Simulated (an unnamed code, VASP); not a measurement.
# ZnSe in VASP and in the unnamed code

```
Zn Se
1.0
     0.00000    2.83289    2.83289
     2.83289    0.00000    2.83289
     2.83289    2.83289    0.00000
Zn Se
1 1
Direct
  0.00000 0.00000 0.00000
  0.25000 0.25000 0.25000
```

Change from the starting cell: strained cell.

Alike in both runs: functional LDA; k mesh 8 × 8 × 8; occupations gaussian, width 0.02 eV; no spin polarisation.

The unnamed code relaxed the structure, and its values are those at the end. VASP's run is a single point on that final structure, the one shown.

|  | VASP | unnamed code |
| --- | --- | --- |
| version | VASP 6.6.1 | unnamed code |
| potentials or method | VASP PAW LDA potentials, release 64 (Zn, Se), cutoff 520 eV | scalar-relativistic, plane waves, PAW |
| valence electrons in the cell | 18 | 28 |

|  | VASP | unnamed code | unnamed code less VASP |
| --- | --- | --- | --- |
| gap on the k mesh at the Fermi level (eV) | 1.07 | 1.03 | -0.040 |
| least direct gap on the mesh (eV) | 1.07 | 1.03 | -0.040 |
| pressure (GPa) | -3.0 | -3.3 | -0.31 |

LDA's correlation is that of Perdew and Zunger in VASP and of Perdew and Wang (1992) in the unnamed code. VASP's potentials hold 18 valence electrons a cell and the unnamed code's 28, so a difference there can come from the potentials and not from the codes. The unnamed code's warnings: stress scf threshold loose.

Cost of the runs:

- unnamed code: 1.4 s of wall time on 2 threads of an Intel Xeon 6975P-C (Granite Rapids), started by `dft run input.yaml --threads 2 --pin off --max-ram 6144MiB --backend cpu --events-out ev --progress --plain --runs-dir out`.

Each time is that of a single run on a host shared with other jobs, which can slow it. The unnamed code's time covers its whole relaxation. The unnamed code was a development build.
